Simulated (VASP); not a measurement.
# Zn (Fm-3m) in VASP: a series of runs

Zn is run at these levels: PBE; tasks: single point.

All numbers are computed with VASP 6.6.1; they aren't measurements. Logs are shortened: lines on timing, memory, paths and dates and some standing lists are left out, and cuts for length are marked.

**1. The cell of the first run**

Symmetry: Fm-3m, No. 225, cubic system. The conventional cell has a = 3.861 Å, b = 3.861 Å, c = 3.861 Å, α = 90.00°, β = 90.00°, γ = 90.00°. Zn (site symmetry m-3m) has 12 Zn at 2.73 Å within 3.6 Å.

**2. Single point, PBE (volume scaled by 0.95)**

The input, INCAR:

```
SYSTEM = Zn
PREC = Accurate
ENCUT = 520
EDIFF = 1E-7
ISMEAR = -1
SIGMA = 0.05
LREAL = .FALSE.
LASPH = .TRUE.
NELM = 80
ALGO = Normal
ISIF = 2
LWAVE = .FALSE.
LCHARG = .FALSE.
GGA = PE
NBANDS = 12
```

The input, KPOINTS:

```
regular mesh
0
G
  15 15 15
  0 0 0
```

The input, POSCAR:

```
Zn
1.0
    0.0000000000      1.9303564475      1.9303564475
    1.9303564475      0.0000000000      1.9303564475
    1.9303564475      1.9303564475      0.0000000000
Zn
1
Direct
    0.0000000000      0.0000000000      0.0000000000
```

Potentials or basis: VASP PAW PBE potentials, release 64 (Zn).

Command:

```bash
cat potpaw_PBE.64/Zn/POTCAR > POTCAR
mpirun -np 1 vasp_std > vasp.out
```

OUTCAR:

```text
SYSTEM = Zn
   PREC = Accurate
   ENCUT = 520
   EDIFF = 1E-7
   ISMEAR = -1
   LREAL = .FALSE.
   LASPH = .TRUE.
   NELM = 80
   ISIF = 2
   GGA = PE

 ion  position               nearest neighbor table
   1  0.000  0.000  0.000-

  LATTYP: Found a face centered cubic cell.
 ALAT       =     3.8607128950

  Lattice vectors:

 A1 = (   0.0000000000,   1.9303564475,   1.9303564475)
 A2 = (   1.9303564475,   0.0000000000,   1.9303564475)
 A3 = (   1.9303564475,   1.9303564475,   0.0000000000)

Analysis of symmetry for initial positions (statically):
=====================================================================
 Subroutine PRICEL returns:
 Original cell was already a primitive cell.

 Routine SETGRP: Setting up the symmetry group for a
 face centered cubic supercell.

 Subroutine GETGRP returns: Found 48 space group operations
 (whereof 48 operations were pure point group operations)
 out of a pool of 48 trial point group operations.

The static configuration has the point symmetry O_h .

Analysis of symmetry for dynamics (positions and initial velocities):
=====================================================================
 Subroutine PRICEL returns:
 Original cell was already a primitive cell.

 Routine SETGRP: Setting up the symmetry group for a
 face centered cubic supercell.

 Subroutine GETGRP returns: Found 48 space group operations
 (whereof 48 operations were pure point group operations)
 out of a pool of 48 trial point group operations.

The dynamic configuration has the point symmetry O_h .

 Subroutine INISYM returns: Found 48 space group operations
 (whereof 48 operations are pure point group operations),
 and found     1 'primitive' translations

----------------------------------------------------------------------------------------

                                     Primitive cell

  volume of cell :      14.3861

  direct lattice vectors                    reciprocal lattice vectors
     0.000000000  1.930356447  1.930356447    -0.259019520  0.259019520  0.259019520
     1.930356447  0.000000000  1.930356447     0.259019520 -0.259019520  0.259019520
     1.930356447  1.930356447  0.000000000     0.259019520  0.259019520 -0.259019520

  length of vectors
     2.729936268  2.729936268  2.729936268     0.448634968  0.448634968  0.448634968

  position of ions in fractional coordinates (direct lattice)
     0.000000000  0.000000000  0.000000000

  ion indices of the primitive-cell ions
   primitive index   ion index
                 1           1

----------------------------------------------------------------------------------------

 KPOINTS: regular mesh

Automatic generation of k-mesh.
 Grid dimensions read from file:
 generate k-points for:   15   15   15

 Generating k-lattice:

  Cartesian coordinates                     Fractional coordinates (reciprocal lattice)
    -0.017267968  0.017267968  0.017267968     0.066666667  0.000000000  0.000000000
     0.017267968 -0.017267968  0.017267968     0.000000000  0.066666667  0.000000000
     0.017267968  0.017267968 -0.017267968     0.000000000  0.000000000  0.066666667

  Length of vectors
     0.029908998  0.029908998  0.029908998

  Shift w.r.t. Gamma in fractional coordinates (k-lattice)
     0.000000000  0.000000000  0.000000000

 Subroutine IBZKPT returns following result:
 ===========================================

 Found    120 irreducible k-points:

 Following reciprocal coordinates:
            Coordinates               Weight
  0.000000  0.000000  0.000000      1.000000
  0.066667  0.000000  0.000000      8.000000
  0.133333  0.000000  0.000000      8.000000
  0.200000  0.000000  0.000000      8.000000
  0.266667  0.000000  0.000000      8.000000
  0.333333  0.000000  0.000000      8.000000
[... 16 lines left out ...]
  0.133333  0.133333  0.000000      6.000000
  0.200000  0.133333  0.000000     24.000000
 [... further k-points ...]
   k-points           NKPTS =    120   k-points in BZ     NKDIM =    120   number of bands    NBANDS=     12
   number of dos      NEDOS =    301   number of ions     NIONS =      1
   total plane-waves  NPLWV =   8000
   dimension x,y,z NGX =    20 NGY =   20 NGZ =   20
   dimension x,y,z NGXF=    40 NGYF=   40 NGZF=   40
   ions per type =               1
   NGX,Y,Z   is equivalent  to a cutoff of  12.18, 12.18, 12.18 a.u.
   NGXF,Y,Z  is equivalent  to a cutoff of  24.36, 24.36, 24.36 a.u.
 SYSTEM =  Zn
   PREC   = accura    normal or accurate (medium, high low for compatibility)
   ISTART =      0    job   : 0-new  1-cont  2-samecut
   ICHARG =      2    charge: 1-file 2-atom 10-const
   ISPIN  =      1    spin polarized calculation?
   LNONCOLLINEAR =      F non collinear calculations
   LSORBIT =      F    spin-orbit coupling
   LASPH  =      T    aspherical Exc in radial PAW
   ENCUT  =  520.0 eV  38.22 Ry    6.18 a.u.   5.08  5.08  5.08*2*pi/ulx,y,z
   NELM   =     80;   NELMIN=  2; NELMDL= -5     # of ELM steps
   EDIFF  = 0.1E-06   stopping-criterion for ELM
   LREAL  =      F    real-space projection
   EDIFFG = 0.1E-05   stopping-criterion for IOM
   NSW    =      0    number of steps for IOM
   IBRION =     -1    ionic relax: 0-MD 1-quasi-New 2-CG
   NFREE  =      0    steps in history (QN), initial steepest desc. (CG)
   ISIF   =      2    stress and relaxation
   ISYM   =      2    0-nonsym 1-usesym 2-fastsym
   POTIM  = 0.5000    time-step for ionic-motion
   TEBEG  =    0.0;   TEEND  =   0.0 temperature during run
   PSTRESS=    0.0 pullay stress
   NELECT =      12.0000    total number of electrons
   NUPDOWN=      -1.0000    fix difference up-down
   EMIN   =  10.00;   EMAX   =-10.00  energy-range for DOS
   EFERMI =   0.00;   METHOD = LEGACY
   ISMEAR =    -1;   SIGMA  =   0.05  broadening in eV -4-tet -1-fermi 0-gaus
   EFERMI_NEDOS =   21; number of points for ismear=-14 and -15
   IALGO  =     38    algorithm
   IMIX   =      4    mixing-type and parameters
     AMIX     =   0.40;   BMIX     =  1.00
     AMIX_MAG =   1.60;   BMIX_MAG =  1.00
  volume/ion in A,a.u.               =      14.39        97.08
  Fermi-wavevector in a.u.,A,eV,Ry     =   1.541065  2.912191 32.312239  2.374883
  Thomas-Fermi vector in A             =   2.647064
   LORBIT       =      0    0 simple, 1 ext, 2 COOP (PROOUT), +10 PAW based schemes
   GGA     = PE    functional components
   LHFCALC =     F    Hartree Fock is set to
   AEXX    =    0.0000 exact exchange contribution
   IVDW    =     0    specifies the selected vdW correction
   LEPSILON=     F    determine dielectric tensor
   LRPA    =     F    only Hartree local field effects (RPA)
 non-spin polarized calculation
  energy-cutoff  :      520.00
  volume of cell :       14.39
 maximum number of plane-waves:       397
   NGX = 11   NGY = 11   NGZ = 11

 number of electron      12.0000001 magnetization

 Free energy of the ion-electron system (eV)
  ---------------------------------------------------
  ext. energy  EPLUGINS =         0.00000000
  ---------------------------------------------------
  free energy    TOTEN  =        -1.07433232 eV

  energy without entropy =       -1.07176790  energy(sigma->0) =       -1.07305011

 E-fermi :   3.4782     XC(G=0): -11.8579

 val. band max:        3.4503681026   @ k =   0.4667   0.0667   0.0000
 cond. band min:       3.5405719671   @ k =  -0.3333   0.4000   0.2000
 fundamental gap:      0.0902038645
 Fermi energy:         3.4781683130

 k-point     1 :       0.0000    0.0000    0.0000
  band No.  band energies     occupation
      1      -7.3160      2.00000
      2      -4.2966      2.00000
      3      -4.2966      2.00000
      4      -4.2966      2.00000
      5      -3.8769      2.00000
      6      -3.8769      2.00000
      7      22.4920      0.00000
      8      22.4920      0.00000
      9      22.4920      0.00000
     10      22.7653      0.00000
     11      25.1966      0.00000
     12      25.1966      0.00000

 k-point     2 :       0.0667    0.0000    0.0000
  band No.  band energies     occupation
      1      -7.1768      2.00000
      2      -4.3092      2.00000
      3      -4.2799      2.00000
      4      -4.2799      2.00000
      5      -3.8818      2.00000
      6      -3.8818      2.00000
      7      20.0486      0.00000
      8      22.0308      0.00000
      9      22.0308      0.00000
     10      22.6457      0.00000
     11      25.8964      0.00000
     12      25.8964      0.00000

 k-point     3 :       0.1333    0.0000    0.0000
  band No.  band energies     occupation
      1      -6.7684      2.00000
      2      -4.3342      2.00000
      3      -4.2399      2.00000
      4      -4.2399      2.00000
      5      -3.8876      2.00000
      6      -3.8876      2.00000
      7      16.6655      0.00000
      8      21.2420      0.00000
      9      21.2420      0.00000
     10      22.5075      0.00000
     11      27.3911      0.00000
     12      27.3912      0.00000

 k-point     4 :       0.2000    0.0000    0.0000
  band No.  band energies     occupation
      1      -6.1372      2.00000
      2      -4.3169      2.00000
      3      -4.2084      2.00000
      4      -4.2084      2.00000
      5      -3.8671      2.00000
      6      -3.8671      2.00000
      7      13.3904      0.00000
      8      20.5393      0.00000
      9      20.5393      0.00000
     10      22.2845      0.00000
     11      27.2839      0.00000
     12      27.2839      0.00000

 k-point     5 :       0.2667    0.0000    0.0000
  band No.  band energies     occupation
      1      -5.4775      2.00000
      2      -4.2143      2.00000
      3      -4.2143      2.00000
      4      -4.0524      2.00000
      5      -3.7989      2.00000
      6      -3.7989      2.00000
      7      10.3112      0.00000
      8      20.0053      0.00000
      9      20.0053      0.00000
     10      21.9958      0.00000
     11      25.6980      0.00000
     12      25.6980      0.00000

 k-point     6 :       0.3333    0.0000    0.0000
  band No.  band energies     occupation
      1      -5.1705      2.00000
      2      -4.2463      2.00000
      3      -4.2463      2.00000
      4      -3.7047      2.00000
      5      -3.7047      2.00000
      6      -3.1531      2.00000
      7       7.4609      0.00000
      8      19.6479      0.00000
      9      19.6479      0.00000
     10      21.6895      0.00000
     11      24.4292      0.00000
     12      24.4292      0.00000

 k-point     7 :       0.4000    0.0000    0.0000
  band No.  band energies     occupation
      1      -5.1187      2.00000
      2      -4.2799      2.00000
      3      -4.2799      2.00000
      4      -3.6205      2.00000
      5      -3.6205      2.00000
      6      -1.7273      2.00000
      7       4.8746      0.00000
      8      19.4474      0.00000
      9      19.4474      0.00000
     10      21.4329      0.00000
     11      23.5307      0.00000
     12      23.5307      0.00000

 k-point     8 :       0.4667    0.0000    0.0000
  band No.  band energies     occupation
      1      -5.1203      2.00000
      2      -4.3001      2.00000
      3      -4.3001      2.00000
      4      -3.5719      2.00000
      5      -3.5719      2.00000
      6      -0.1086      2.00000
      7       2.6994      2.00000
      8      19.3653      0.00000
      9      19.3653      0.00000
     10      21.2872      0.00000
     11      23.0587      0.00000
     12      23.0587      0.00000
[... 166 lines left out ...]
 k-point    20 :      -0.2000    0.0667    0.0000
  band No.  band energies     occupation
      1      -5.7935      2.00000
      2      -4.3432      2.00000
      3      -4.1811      2.00000
      4      -4.1801      2.00000
      5      -3.9160      2.00000
      6      -3.7401      2.00000
      7      12.4491      0.00000
      8      17.5972      0.00000
      9      22.0334      0.00000
     10      23.0523      0.00000
     11      25.2936      0.00000
     12      25.7333      0.00000

 k-point    21 :      -0.1333    0.0667    0.0000
  band No.  band energies     occupation
      1      -6.4606      2.00000
      2      -4.3688      2.00000
      3      -4.2098      2.00000
      4      -4.2009      2.00000
      5      -3.9341      2.00000
      6      -3.8321      2.00000
      7      15.6559      0.00000
      8      18.2058      0.00000
      9      22.6999      0.00000
     10      23.3078      0.00000
     11      26.3738      0.00000
     12      26.4058      0.00000

 k-point    22 :      -0.0667    0.0667    0.0000
  band No.  band energies     occupation
      1      -6.9475      2.00000
      2      -4.3357      2.00000
      3      -4.2566      2.00000
      4      -4.2440      2.00000
      5      -3.9096      2.00000
      6      -3.8650      2.00000
      7      18.8784      0.00000
      8      19.1681      0.00000
      9      22.8823      0.00000
     10      23.0808      0.00000
     11      25.4618      0.00000
     12      26.8123      0.00000

 k-point    23 :       0.1333    0.1333    0.0000
  band No.  band energies     occupation
      1      -6.5870      2.00000
      2      -4.4097      2.00000
      3      -4.1825      2.00000
      4      -4.1825      2.00000
      5      -3.9664      2.00000
      6      -3.8283      2.00000
      7      18.6633      0.00000
      8      18.6633      0.00000
      9      19.9075      0.00000
     10      20.7361      0.00000
     11      24.1487      0.00000
     12      29.5830      0.00000

 k-point    24 :       0.2000    0.1333    0.0000
  band No.  band energies     occupation
      1      -6.1176      2.00000
      2      -4.4607      2.00000
      3      -4.1418      2.00000
      4      -4.1286      2.00000
      5      -3.9549      2.00000
      6      -3.7997      2.00000
      7      15.9100      0.00000
      8      17.7219      0.00000
      9      19.6549      0.00000
     10      21.4738      0.00000
     11      22.1038      0.00000
     12      29.5491      0.00000

 [... further k-points ...]
[... 5 lines left out ...]
  --------------------------------------------------------------------------------------
  -------------------------------------------------------------------------------------
  Total        0.4029713      0.4029713      0.4029713      0.0000000     -0.0000000     -0.0000000
  in kB       44.8788941     44.8788941     44.8788941      0.0000000     -0.0000000     -0.0000000
  external PRESSURE =      44.8788941 kB  Pullay stress =       0.0000000 kB

 VOLUME and BASIS-vectors are now :
 -----------------------------------------------------------------------------
  energy-cutoff  :      520.00
  volume of cell :       14.39
      direct lattice vectors                 reciprocal lattice vectors
     0.000000000  1.930356447  1.930356447    -0.259019520  0.259019520  0.259019520
     1.930356447  0.000000000  1.930356447     0.259019520 -0.259019520  0.259019520
     1.930356447  1.930356447  0.000000000     0.259019520  0.259019520 -0.259019520

 POSITION                                       TOTAL-FORCE (eV/Angst)
 -----------------------------------------------------------------------------------
      0.00000      0.00000      0.00000        -0.000000      0.000000      0.000000
 -----------------------------------------------------------------------------------
    total drift:                                0.000000      0.000000      0.000000

  FREE ENERGIE OF THE ION-ELECTRON SYSTEM (eV)
  ---------------------------------------------------
  free  energy   TOTEN  =        -1.0743323218 eV

  energy  without entropy=       -1.0717678989  energy(sigma->0) =       -1.07305011
```

Run time: 9.6 s. Hardware: 1 thread of Intel Xeon 6975P-C, shared host; peak memory 0.14 GiB.

What came out:

```
Free energy            : -1.0743 eV
Pressure               : 4.5 GPa
Band gap on the k mesh : zero (band 6 reaches 5.35 eV, above the bottom of band 7 at 2.32 eV)
```

Levels at points of the mesh, in eV from the Fermi level:
| k point | band 3 | band 4 | band 5 | band 6 | band 7 | band 8 | band 9 | band 10 |
| --- | --- | --- | --- | --- | --- | --- | --- | --- |
| (0.00, 0.00, 0.00) | -7.77 | -7.77 | -7.36 | -7.36 | 19.01 | 19.01 | 19.01 | 19.29 |

**3. Single point, PBE (volume scaled by 0.975)**

The input, INCAR:

```
ALGO = Normal
EDIFF = 1E-6
ENCUT = 520
GGA = PE
ISIF = 2
ISMEAR = -1
LASPH = True
LCHARG = True
LELF = True
LREAL = False
LVHAR = True
LWAVE = False
NBANDS = 12
NELM = 80
PREC = Accurate
SIGMA = 0.05
```

The input, KPOINTS:

```
k-points
0
Gamma
  15 15 15
```

The input, POSCAR:

```
Zn
1.0
    0.0000000000      1.9471429983      1.9471429983
    1.9471429983      0.0000000000      1.9471429983
    1.9471429983      1.9471429983      0.0000000000
Zn
1
Direct
    0.0000000000      0.0000000000      0.0000000000
```

Potentials or basis: VASP PAW PBE potentials, release 64 (Zn).

Command:

```bash
cat potpaw_PBE.64/Zn/POTCAR > POTCAR
mpirun -np 1 vasp_std > vasp.out
```

It took 9.8 s on 1 thread of Intel Xeon 6975P-C, shared host; peak memory 0.13 GiB.

The run converged. Its results:

- Free energy: -1.0822 eV
- Pressure: 2.3 GPa
- Band gap on the k mesh: zero (band 6 reaches 5.13 eV, above the bottom of band 7 at 2.09 eV)

Levels at points of the mesh, in eV from the Fermi level:
| k point | band 2 | band 3 | band 4 | band 5 | band 6 | band 7 | band 8 | band 9 | band 10 | band 11 |
| --- | --- | --- | --- | --- | --- | --- | --- | --- | --- | --- |
| (0.00, 0.00, 0.00) | -7.68 | -7.68 | -7.68 | -7.28 | -7.28 | 18.66 | 18.66 | 18.66 | 19.11 | 21.40 |

(Part 1 of 2 ends here.)
